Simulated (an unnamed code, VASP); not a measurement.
**Ti3Al in VASP and in the unnamed code**

```
Ti Al
1.0
     2.89539    0.00000    0.00000
    -1.44769    2.50748    0.00000
     0.00000    0.00000    9.13832
Ti Al
3 1
Direct
  0.66667 0.33333 0.00000
  0.33333 0.66667 0.75118
  0.33333 0.66667 0.24882
  0.66667 0.33333 0.50000
```

Alike in both runs: functional PBEsol; k mesh 18 × 18 × 6; occupations gaussian, width 0.1 eV; no spin polarisation.

The unnamed code relaxed the structure, and its values are those at the end. VASP's run is a single point on that final structure, the one shown.

|  | VASP | unnamed code |
| --- | --- | --- |
| version | VASP 6.6.1 | unnamed code |
| potentials or method | VASP PAW PBE potentials, release 64 (Ti_sv, Al) | scalar-relativistic, plane waves, PAW |
| plane-wave cutoff (eV) | 520 | 420 |
| valence electrons in the cell | 39 | 39 |

The unnamed code gave:

* gap on the k mesh at the Fermi level (eV): none
* pressure (GPa): 0.0
* rms of the force components (eV/Å): 0.000

Task: Which values does VASP return?

Result: gap on the k mesh at the Fermi level (eV): none; pressure (GPa): -0.1; rms of the force components (eV/Å): 0.005.

VASP's potentials were made for PBE, not for PBEsol, and the unnamed code warns of the same on its side. A gap of «none» marks a metal or a gap that the smearing closes.

Time and hardware:

- unnamed code: 55 s of wall time on 2 threads of an Intel Xeon Platinum 8259CL (Skylake/Cascade Lake), started by `dft run input.yaml --threads 2 --pin off --max-ram 5120MiB --backend cpu --events-out ev --progress --plain --runs-dir out`.

Each time is that of a single run on a host shared with other jobs, which can slow it. The unnamed code's time covers its whole relaxation, of 5 steps. The unnamed code was a development build.
